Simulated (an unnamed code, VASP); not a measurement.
**Si2Mo: VASP beside the unnamed code**

Contents of INCAR:

```
SYSTEM = Si2Mo
  ALGO = Normal
  EDIFF = 1E-7
  ENCUT = 520
  GGA = CA
  ISIF = 2
  ISMEAR = -1
  LASPH = .TRUE.
  LCHARG = .FALSE.
  LREAL = .FALSE.
  LWAVE = .FALSE.
  NBANDS = 43
  NELM = 80
  PREC = Accurate
  SIGMA = 0.02
```

The input KPOINTS:

```
k-points
0
G
  6 6 4
  0 0 0
```

File POSCAR:

```
Si2Mo
1.0
    4.5840216862      0.0000000000      0.0000000000
   -2.2920108431      3.9698792317      0.0000000000
    0.0000000000      0.0000000000      6.5770742336
Si Mo
6 3
Direct
    0.1638644045      0.8361355955      0.8333333333
    0.3277288090      0.1638644045      0.1666666667
    0.8361355955      0.6722711910      0.5000000000
    0.8361355955      0.1638644045      0.8333333333
    0.6722711910      0.8361355955      0.1666666667
    0.1638644045      0.3277288090      0.5000000000
    0.5000000000      0.0000000000      0.5000000000
    0.0000000000      0.5000000000      0.1666666667
    0.5000000000      0.5000000000      0.8333333333
```

Input for the unnamed code:

```yaml
crystal:
  lattice:
    - [4.5840216862, 0.0, 0.0]
    - [-2.2920108431, 3.9698792317, 0.0]
    - [0.0, 0.0, 6.5770742336]
  atoms:
    - { symbol: Si, position: [0.1638644045, 0.8361355955, 0.8333333333] }
    - { symbol: Si, position: [0.327728809, 0.1638644045, 0.1666666667] }
    - { symbol: Si, position: [0.8361355955, 0.672271191, 0.5] }
    - { symbol: Si, position: [0.8361355955, 0.1638644045, 0.8333333333] }
    - { symbol: Si, position: [0.672271191, 0.8361355955, 0.1666666667] }
    - { symbol: Si, position: [0.1638644045, 0.327728809, 0.5] }
    - { symbol: Mo, position: [0.5, 0.0, 0.5] }
    - { symbol: Mo, position: [0.0, 0.5, 0.1666666667] }
    - { symbol: Mo, position: [0.5, 0.5, 0.8333333333] }
kpoints:
  mp_grid: { grid: [6, 6, 4] }
  band_path:
    path:
      - [0.0, 0.0, 0.0]
      - [0.5, 0.0, 0.0]
      - [0.3333333333, 0.3333333333, 0.0]
      - [0.0, 0.0, 0.5]
      - [0.5, 0.0, 0.5]
      - [0.3333333333, 0.3333333333, 0.5]
      - [0.0, 0.5, 0.5]
      - [0.0, 0.5, 0.0]
    npoints: 1
hamiltonian:
  xc: lda
scf:
  occupations: { method: fermi_dirac, width: 0.02 }
  n_extra_bands: 6
output:
  forces: true
  stress: true
  eigenvalues: true
  write_density: true
  write_potential: true
  elf: true
  volumetric_format: npy
```

Alike in both runs: task single point; functional LDA; k mesh 6 × 6 × 4; occupations fermi-dirac, width 0.02 eV; no spin polarisation.

```csv
,VASP,unnamed code
version,VASP 6.6.1,unnamed code
potentials or method,"VASP PAW LDA potentials, release 64 (Si, Mo_sv)","plane waves, PAW"
plane-wave cutoff (eV),520,420
valence electrons in the cell,66,66
```

```tsv
	VASP	unnamed code	unnamed code less VASP
pressure (GPa)	-4.1	-4.7	-0.61
traceless stress, the component that is largest in VASP (GPa)	-0.22	-0.24	-0.018
rms of the force components (eV/Å)	0.023	0.026	+0.0028
```

LDA's correlation is that of Perdew and Zunger in VASP and of Perdew and Wang (1992) in the unnamed code. Atom by atom the forces differ by 0.003 eV/Å (rms over components).

Time and hardware:

|  | VASP | unnamed code |
| --- | --- | --- |
| wall time | not given | 4.6 s |
| run on | 1 core | 4 threads |
| processor | Intel Xeon 6975P-C (Granite Rapids) | Intel Xeon Platinum 8259CL (Skylake/Cascade Lake) |
| launch command | `mpirun -np 1 vasp_std > vasp.out` | `dft run input.yaml --threads 4 --pin off --max-ram 7372MiB --backend cpu --events-out ev --progress --plain --runs-dir out` |

Each time is that of a single run on a shared host, so it is rough. A time includes anything else that the run computed. The unnamed code was a development build.
